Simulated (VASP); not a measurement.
# Fe (Im-3m) in VASP: further runs

Fe is run at these levels: PBEsol, PBEsol+D3(BJ), PBEsol+D4, PBE+D3(BJ); tasks: single point.

All numbers are computed with VASP 6.6.1; they aren't measurements. Logs are shortened: lines on timing, memory, paths and dates and some standing lists are left out, and cuts for length are marked.

### Step 1. The cell of the first run

It takes space group Im-3m (No. 229, cubic). Conventional cell: a = 2.886 Å, b = 2.886 Å, c = 2.886 Å, α = 90.00°, β = 90.00°, γ = 90.00°. Fe (site symmetry m-3m) has 14 Fe at 2.50 to 2.89 Å within 3.3 Å.

### Step 2. Single point, PBEsol

INCAR

```
ALGO = Normal
EDIFF = 1E-6
ENCUT = 520
GGA = PS
ISIF = 2
ISMEAR = -1
LASPH = T
LCHARG = T
LELF = T
LREAL = F
LVHAR = T
LWAVE = F
NBANDS = 10
NELM = 60
PREC = Accurate
SIGMA = 0.05
```

KPOINTS

```
k-points
0
Gamma
  13 13 13
```

POSCAR

```
Fe
1.0
   -1.4430000000      1.4430000000      1.4430000000
    1.4430000000     -1.4430000000      1.4430000000
    1.4430000000      1.4430000000     -1.4430000000
Fe
1
Direct
    0.0000000000      0.0000000000      0.0000000000
```

Potentials or basis: VASP PAW PBE potentials, release 64 (Fe).

Run with:

```sh
cat potpaw_PBE.64/Fe/POTCAR > POTCAR
mpirun -np 1 vasp_std > vasp.out
```

OUTCAR:

```text
EDIFF = 1E-6
   ENCUT = 520
   GGA = PS
   ISIF = 2
   ISMEAR = -1
   LASPH = T
   LREAL = F
   NELM = 60
   PREC = Accurate

 ion  position               nearest neighbor table
   1  0.000  0.000  0.000-

  LATTYP: Found a body centered cubic cell.
 ALAT       =     2.8860000000

  Lattice vectors:

 A1 = (  -1.4430000000,   1.4430000000,   1.4430000000)
 A2 = (   1.4430000000,  -1.4430000000,   1.4430000000)
 A3 = (   1.4430000000,   1.4430000000,  -1.4430000000)

Analysis of symmetry for initial positions (statically):
=====================================================================
 Subroutine PRICEL returns:
 Original cell was already a primitive cell.

 Routine SETGRP: Setting up the symmetry group for a
 body centered cubic supercell.

 Subroutine GETGRP returns: Found 48 space group operations
 (whereof 48 operations were pure point group operations)
 out of a pool of 48 trial point group operations.

The static configuration has the point symmetry O_h .

Analysis of symmetry for dynamics (positions and initial velocities):
=====================================================================
 Subroutine PRICEL returns:
 Original cell was already a primitive cell.

 Routine SETGRP: Setting up the symmetry group for a
 body centered cubic supercell.

 Subroutine GETGRP returns: Found 48 space group operations
 (whereof 48 operations were pure point group operations)
 out of a pool of 48 trial point group operations.

The dynamic configuration has the point symmetry O_h .

 Subroutine INISYM returns: Found 48 space group operations
 (whereof 48 operations are pure point group operations),
 and found     1 'primitive' translations

----------------------------------------------------------------------------------------

                                     Primitive cell

  volume of cell :      12.0187

  direct lattice vectors                    reciprocal lattice vectors
    -1.443000000  1.443000000  1.443000000     0.000000000  0.346500347  0.346500347
     1.443000000 -1.443000000  1.443000000     0.346500347  0.000000000  0.346500347
     1.443000000  1.443000000 -1.443000000     0.346500347  0.346500347  0.000000000

  length of vectors
     2.499349315  2.499349315  2.499349315     0.490025489  0.490025489  0.490025489

  position of ions in fractional coordinates (direct lattice)
     0.000000000  0.000000000  0.000000000

  ion indices of the primitive-cell ions
   primitive index   ion index
                 1           1

----------------------------------------------------------------------------------------

 KPOINTS: k-points

Automatic generation of k-mesh.
 Grid dimensions read from file:
 generate k-points for:   13   13   13

 Generating k-lattice:

  Cartesian coordinates                     Fractional coordinates (reciprocal lattice)
     0.000000000  0.026653873  0.026653873     0.076923077  0.000000000  0.000000000
     0.026653873  0.000000000  0.026653873     0.000000000  0.076923077  0.000000000
     0.026653873  0.026653873  0.000000000     0.000000000  0.000000000  0.076923077

  Length of vectors
     0.037694268  0.037694268  0.037694268

  Shift w.r.t. Gamma in fractional coordinates (k-lattice)
     0.000000000  0.000000000  0.000000000

 Subroutine IBZKPT returns following result:
 ===========================================

 Found     84 irreducible k-points:

 Following reciprocal coordinates:
            Coordinates               Weight
  0.000000  0.000000  0.000000      1.000000
  0.076923  0.000000  0.000000     12.000000
  0.153846  0.000000  0.000000     12.000000
  0.230769  0.000000  0.000000     12.000000
  0.307692  0.000000  0.000000     12.000000
  0.384615  0.000000  0.000000     12.000000
[... 16 lines left out ...]
  0.153846  0.076923  0.076923     24.000000
  0.230769  0.076923  0.076923     24.000000
 [... further k-points ...]
   k-points           NKPTS =     84   k-points in BZ     NKDIM =     84   number of bands    NBANDS=     10
   number of dos      NEDOS =    301   number of ions     NIONS =      1
   total plane-waves  NPLWV =   8000
   dimension x,y,z NGX =    20 NGY =   20 NGZ =   20
   dimension x,y,z NGXF=    40 NGYF=   40 NGZF=   40
   ions per type =               1
   NGX,Y,Z   is equivalent  to a cutoff of  13.30, 13.30, 13.30 a.u.
   NGXF,Y,Z  is equivalent  to a cutoff of  26.61, 26.61, 26.61 a.u.
 SYSTEM =  unknown system
   PREC   = accura    normal or accurate (medium, high low for compatibility)
   ISTART =      0    job   : 0-new  1-cont  2-samecut
   ICHARG =      2    charge: 1-file 2-atom 10-const
   ISPIN  =      1    spin polarized calculation?
   LNONCOLLINEAR =      F non collinear calculations
   LSORBIT =      F    spin-orbit coupling
   LASPH  =      T    aspherical Exc in radial PAW
   ENCUT  =  520.0 eV  38.22 Ry    6.18 a.u.   4.65  4.65  4.65*2*pi/ulx,y,z
   NELM   =     60;   NELMIN=  2; NELMDL= -5     # of ELM steps
   EDIFF  = 0.1E-05   stopping-criterion for ELM
   LREAL  =      F    real-space projection
   EDIFFG = 0.1E-04   stopping-criterion for IOM
   NSW    =      0    number of steps for IOM
   IBRION =     -1    ionic relax: 0-MD 1-quasi-New 2-CG
   NFREE  =      0    steps in history (QN), initial steepest desc. (CG)
   ISIF   =      2    stress and relaxation
   ISYM   =      2    0-nonsym 1-usesym 2-fastsym
   POTIM  = 0.5000    time-step for ionic-motion
   TEBEG  =    0.0;   TEEND  =   0.0 temperature during run
   PSTRESS=    0.0 pullay stress
   NELECT =       8.0000    total number of electrons
   NUPDOWN=      -1.0000    fix difference up-down
   EMIN   =  10.00;   EMAX   =-10.00  energy-range for DOS
   EFERMI =   0.00;   METHOD = LEGACY
   ISMEAR =    -1;   SIGMA  =   0.05  broadening in eV -4-tet -1-fermi 0-gaus
   EFERMI_NEDOS =   21; number of points for ismear=-14 and -15
   IALGO  =     38    algorithm
   IMIX   =      4    mixing-type and parameters
     AMIX     =   0.40;   BMIX     =  1.00
     AMIX_MAG =   1.60;   BMIX_MAG =  1.00
  volume/ion in A,a.u.               =      12.02        81.11
  Fermi-wavevector in a.u.,A,eV,Ry     =   1.429394  2.701162 27.798962  2.043166
  Thomas-Fermi vector in A             =   2.549352
   LORBIT       =      0    0 simple, 1 ext, 2 COOP (PROOUT), +10 PAW based schemes
   GGA     = PS    functional components
   LHFCALC =     F    Hartree Fock is set to
   AEXX    =    0.0000 exact exchange contribution
   IVDW    =     0    specifies the selected vdW correction
   LEPSILON=     F    determine dielectric tensor
   LRPA    =     F    only Hartree local field effects (RPA)
 non-spin polarized calculation
  energy-cutoff  :      520.00
  volume of cell :       12.02
 maximum number of plane-waves:       336
   NGX =  9   NGY =  9   NGZ =  9

 number of electron       7.9999995 magnetization

 Free energy of the ion-electron system (eV)
  ---------------------------------------------------
  ext. energy  EPLUGINS =         0.00000000
  ---------------------------------------------------
  free energy    TOTEN  =        -8.28295902 eV

  energy without entropy =       -8.24815517  energy(sigma->0) =       -8.26555710

 E-fermi :   5.1496     XC(G=0): -13.0048

 val. band max:        5.1477399870   @ k =   0.3077   0.1538   0.0769
 cond. band min:       5.1569732823   @ k =  -0.3077   0.3077   0.2308
 fundamental gap:      0.0092332953
 Fermi energy:         5.1496499677

 k-point     1 :       0.0000    0.0000    0.0000
  band No.  band energies     occupation
      1      -2.9838      2.00000
      2       3.6799      2.00000
      3       3.6799      2.00000
      4       3.6799      2.00000
      5       5.1115      1.36358
      6       5.1115      1.36358
      7      29.4327      0.00000
      8      29.4327      0.00000
      9      29.4327      0.00000
     10      34.3164      0.00000

 k-point     2 :       0.0769    0.0000    0.0000
  band No.  band energies     occupation
      1      -2.7493      2.00000
      2       3.6144      2.00000
      3       3.6716      2.00000
      4       3.8056      2.00000
      5       5.0460      1.77664
      6       5.1169      1.31644
      7      27.9373      0.00000
      8      29.0645      0.00000
      9      29.2586      0.00000
     10      33.4996      0.00000

 k-point     3 :       0.1538    0.0000    0.0000
  band No.  band energies     occupation
      1      -2.0706      2.00000
      2       3.4357      2.00000
      3       3.6171      2.00000
      4       4.1648      2.00000
      5       4.9225      1.97893
      6       5.1351      1.14473
      7      24.8547      0.00000
      8      27.8043      0.00000
      9      28.8798      0.00000
     10      31.3076      0.00000

 k-point     4 :       0.2308    0.0000    0.0000
  band No.  band energies     occupation
      1      -1.0427      2.00000
      2       3.1911      2.00000
      3       3.5083      2.00000
      4       4.7028      1.99974
      5       4.8816      1.99066
      6       5.1695      0.80373
      7      21.3676      0.00000
      8      26.1544      0.00000
      9      28.4976      0.00000
     10      28.9743      0.00000
[... 222 lines left out ...]
 k-point    22 :       0.0769    0.0769    0.0769
  band No.  band energies     occupation
      1      -1.6359      2.00000
      2       3.3652      2.00000
      3       3.3652      2.00000
      4       4.5388      1.99999
      5       5.0329      1.82354
      6       5.0329      1.82354
      7      24.6767      0.00000
      8      24.6767      0.00000
      9      27.9275      0.00000
     10      30.7100      0.00000

 k-point    23 :       0.1538    0.0769    0.0769
  band No.  band energies     occupation
      1      -0.6360      2.00000
      2       3.1013      2.00000
      3       3.1906      2.00000
      4       4.9767      1.93905
      5       5.1313      1.18148
      6       5.1731      0.76979
      7      21.5464      0.00000
      8      23.2766      0.00000
      9      25.5089      0.00000
     10      31.2187      0.00000

 k-point    24 :       0.2308    0.0769    0.0769
  band No.  band energies     occupation
      1       0.4664      2.00000
      2       2.8563      2.00000
      3       3.1544      2.00000
      4       5.0104      1.88365
      5       5.2138      0.43415
      6       5.9406      0.00000
      7      18.1965      0.00000
      8      22.1084      0.00000
      9      23.8380      0.00000
     10      31.1055      0.00000

 [... further k-points ...]

------------------------ aborting loop because EDIFF is reached ----------------------------------------

  FORCE on cell =-STRESS in cart. coord.  units (eV):
  Direction    XX          YY          ZZ          XY          YZ          ZX
  --------------------------------------------------------------------------------------
  -------------------------------------------------------------------------------------
  Total       -2.6112499     -2.6112499     -2.6112499     -0.0000000     -0.0000000      0.0000000
  in kB     -348.0968037   -348.0968037   -348.0968037     -0.0000000     -0.0000000      0.0000000
  external PRESSURE =    -348.0968037 kB  Pullay stress =       0.0000000 kB

 VOLUME and BASIS-vectors are now :
 -----------------------------------------------------------------------------
  energy-cutoff  :      520.00
  volume of cell :       12.02
      direct lattice vectors                 reciprocal lattice vectors
    -1.443000000  1.443000000  1.443000000     0.000000000  0.346500347  0.346500347
     1.443000000 -1.443000000  1.443000000     0.346500347  0.000000000  0.346500347
     1.443000000  1.443000000 -1.443000000     0.346500347  0.346500347  0.000000000

 POSITION                                       TOTAL-FORCE (eV/Angst)
 -----------------------------------------------------------------------------------
      0.00000      0.00000      0.00000        -0.000000      0.000000     -0.000000
 -----------------------------------------------------------------------------------
    total drift:                               -0.000000     -0.000000      0.000000

  FREE ENERGIE OF THE ION-ELECTRON SYSTEM (eV)
  ---------------------------------------------------
  free  energy   TOTEN  =        -8.2829590242 eV

  energy  without entropy=       -8.2481551717  energy(sigma->0) =       -8.26555710
```

Wall time 25 s (1 thread of AMD EPYC 7R13, shared host); peak memory 0.1 GiB.

Results:

```
Free energy            : -8.2830 eV
Pressure               : -34.8 GPa
Band gap on the k mesh : zero (band 4 reaches 5.92 eV, above the bottom of band 5 at 4.28 eV)
```

Levels at points of the mesh, in eV from the Fermi level:
```tsv
k point	band 1	band 2	band 3	band 4	band 5	band 6	band 7	band 8	band 9
(0.00, 0.00, 0.00)	-8.13	-1.47	-1.47	-1.47	-0.04	-0.04	24.28	24.28	24.28
```

Caveat: the PAW data sets were made with another functional, which shifts forces and pressure a little; the run has no spin polarisation. Spin polarisation is off, so any magnetic state and its effect on volume and gap are missing.

### Step 3. Single point, PBEsol+D3(BJ), collinear spin, ferromagnetic start

This run uses another cell than the first one, of 10.55 Å³/atom, 0.878 times its volume.

INCAR

```
PREC     = Accurate       # precision mode
ENCUT    = 520            # plane-wave cutoff, eV
EDIFF    = 1E-6           # SCF threshold, eV
ISMEAR   = -1             # smearing method
SIGMA    = 0.05           # smearing width, eV
LREAL    = False          # projectors in reciprocal space
LASPH    = True           # aspherical terms in the spheres
NELM     = 150            # most SCF steps
ALGO     = Normal         # electronic algorithm
ISIF     = 2              # what is computed and relaxed
LWAVE    = False          # write WAVECAR
LCHARG   = True           # write CHGCAR
ISPIN    = 2              # spin polarisation
MAGMOM   = 3              # initial moments
LORBIT   = 11             # projections on sites
LMAXMIX  = 4              # l up to which the mixer works
GGA      = PS             # functional
IVDW     = 12             # dispersion correction
LELF     = True           # ELF
LVHAR    = True         
NBANDS   = 14             # bands
```

KPOINTS

```
Automatic mesh
0
Gamma
  13 13 13
```

POSCAR

```
Fe
1.0
   -1.3816795156      1.3816795156      1.3816795156
    1.3816795156     -1.3816795156      1.3816795156
    1.3816795156      1.3816795156     -1.3816795156
Fe
1
Direct
    0.0000000000      0.0000000000      0.0000000000
```

Potentials or basis: VASP PAW PBE potentials, release 64 (Fe).

Run with:

```sh
cat potpaw_PBE.64/Fe/POTCAR > POTCAR
mpirun -np 1 vasp_std > vasp.out
```

Wall time 51 s (1 thread of Intel Xeon 6975P-C, shared host); peak memory 0.15 GiB.

It converged, with:

| Item | Value |
| --- | --- |
| Free energy | -9.2758 eV |
| Pressure | -0.1 GPa |
| Band gap on the k mesh | zero (filled and empty bands overlap) |
| Net moment | 2.03 μB per cell |
| Site moments | Fe +2.01 μB |
| Valence electrons inside the program's atomic spheres | Fe 7.44 |
| Dispersion energy per atom | -0.357 eV |

Levels at points of the mesh, in eV from the Fermi level:
Spin up:
```tsv
k point	band 3	band 4	band 5	band 6	band 7	band 8
(0.00, 0.00, 0.00)	-2.51	-2.51	-1.10	-1.10	25.58	25.58
```
Spin down:
| k point | band 1 | band 2 | band 3 | band 4 | band 5 | band 6 | band 7 |
| --- | --- | --- | --- | --- | --- | --- | --- |
| (0.00, 0.00, 0.00) | -8.77 | -0.75 | -0.75 | -0.75 | 1.42 | 1.42 | 25.51 |

Caveat: the PAW data sets were made with another functional, which shifts forces and pressure a little; pairwise dispersion overbinds metals, which lowers pressure and volume.

### Step 4. Single point, PBEsol+D4, collinear spin, ferromagnetic start

This run uses another cell than the first one, of 10.66 Å³/atom, 0.887 times its volume.

INCAR

```
SYSTEM = Fe
PREC = Accurate
ENCUT = 520
EDIFF = 1E-6
ISMEAR = -1
SIGMA = 0.05
LREAL = .FALSE.
LASPH = .TRUE.
NELM = 150
ALGO = Normal
ISIF = 2
LWAVE = .FALSE.
LCHARG = .FALSE.
ISPIN = 2
MAGMOM = 3
LORBIT = 11
LMAXMIX = 4
GGA = PS
IVDW = 13
NBANDS = 14
```

KPOINTS

```
Automatic mesh
0
G
  13 13 13
  0 0 0
```

POSCAR

```
Fe
1.0
   -1.3862541394      1.3862541394      1.3862541394
    1.3862541394     -1.3862541394      1.3862541394
    1.3862541394      1.3862541394     -1.3862541394
Fe
1
Direct
    0.0000000000      0.0000000000      0.0000000000
```

Run with:

```sh
cat potpaw_PBE.64/Fe/POTCAR > POTCAR
mpirun -np 1 vasp_std > vasp.out
```

Run time: 59 s. Hardware: 1 thread of Intel Xeon 6975P-C, shared host; peak memory 0.14 GiB.

The run converged. Its results:

| Quantity | Value |
| --- | --- |
| Free energy | -9.1367 eV |
| Pressure | 0.0 GPa |
| Net moment | 2.05 μB per cell |
| Site moments | Fe +2.03 μB |
| Valence electrons inside the program's atomic spheres | Fe 7.42 |
| Dispersion energy per atom | -0.216 eV |

Levels at points of the mesh, in eV from the Fermi level:
Spin up:
```
           k point  band 3  band 4  band 5  band 6  band 7  band 8
(0.00, 0.00, 0.00)   -2.48   -2.48   -1.09   -1.09   25.49   25.49
```
Spin down:
| k point | band 1 | band 2 | band 3 | band 4 | band 5 | band 6 |
| --- | --- | --- | --- | --- | --- | --- |
| (0.00, 0.00, 0.00) | -8.71 | -0.71 | -0.71 | -0.71 | 1.44 | 1.44 |

Caveat: the PAW data sets were made with another functional, which shifts forces and pressure a little; pairwise dispersion overbinds metals, which lowers pressure and volume.

### Step 5. Single point, PBE+D3(BJ), collinear spin, ferromagnetic start

This run uses another cell than the first one, of 11.02 Å³/atom, 0.917 times its volume.

INCAR

```
ALGO = Normal ; EDIFF = 1E-6
ENCUT = 520 ; GGA = PE
ISIF = 2 ; ISMEAR = -1
ISPIN = 2 ; IVDW = 12
LASPH = True ; LCHARG = False
LMAXMIX = 4 ; LORBIT = 11
LREAL = False ; LWAVE = False
MAGMOM = 3 ; NBANDS = 14
NELM = 150 ; PREC = Accurate
SIGMA = 0.05
```

KPOINTS

```
k-points
0
Gamma
  13 13 13
```

POSCAR

```
Fe
1.0
   -1.4017412684      1.4017412684      1.4017412684
    1.4017412684     -1.4017412684      1.4017412684
    1.4017412684      1.4017412684     -1.4017412684
Fe
1
Direct
    0.0000000000      0.0000000000      0.0000000000
```

Run with:

```sh
cat potpaw_PBE.64/Fe/POTCAR > POTCAR
mpirun -np 1 vasp_std > vasp.out
```

Run time: 50 s. Hardware: 1 thread of Intel Xeon 6975P-C, shared host; peak memory 0.14 GiB.

Results (log left out):

```
Free energy                                           : -8.6091 eV
Pressure                                              : -0.3 GPa
Net moment                                            : 2.09 μB per cell
Site moments                                          : Fe +2.09 μB
Valence electrons inside the program's atomic spheres : Fe 7.33
Dispersion energy per atom                            : -0.369 eV
```

Levels at points of the mesh, in eV from the Fermi level:
Spin up:
```csv
k point,band 2,band 3,band 4,band 5,band 6,band 7,band 8,band 9
"(0.00, 0.00, 0.00)",-2.37,-2.37,-2.37,-1.12,-1.12,25.29,25.29,25.29
```
Spin down:
```tsv
k point	band 1	band 2	band 3	band 4	band 5	band 6	band 7
(0.00, 0.00, 0.00)	-8.48	-0.57	-0.57	-0.57	1.58	1.58	25.05
```

Caveat: pairwise dispersion overbinds metals, which lowers pressure and volume.

### Step 6. Summary

```csv
level,spin,cell,gap on the mesh (eV),pressure (GPa),moment (μB)
PBEsol,off,"a = 2.499 Å, angles 109.5°, 1 atom",none,-34.8,-
PBEsol+D3(BJ),"collinear, ferromagnetic start","a = 2.393 Å, angles 109.5°, 1 atom",none,-0.1,2.03
PBEsol+D4,"collinear, ferromagnetic start","a = 2.401 Å, angles 109.5°, 1 atom",none,0.0,2.05
PBE+D3(BJ),"collinear, ferromagnetic start","a = 2.428 Å, angles 109.5°, 1 atom",none,-0.3,2.09
```

Alike in all rows: task single point; potentials or basis VASP PAW PBE potentials, release 64 (Fe); k mesh 13 × 13 × 13; cutoff (eV) 520; smearing fermi-dirac 0.05 eV.

Caveats: the PAW data sets were made with another functional, which shifts forces and pressure a little (some runs); pairwise dispersion overbinds metals, which lowers pressure and volume (some runs).

Absolute energies hang on the potentials; compare differences alone.
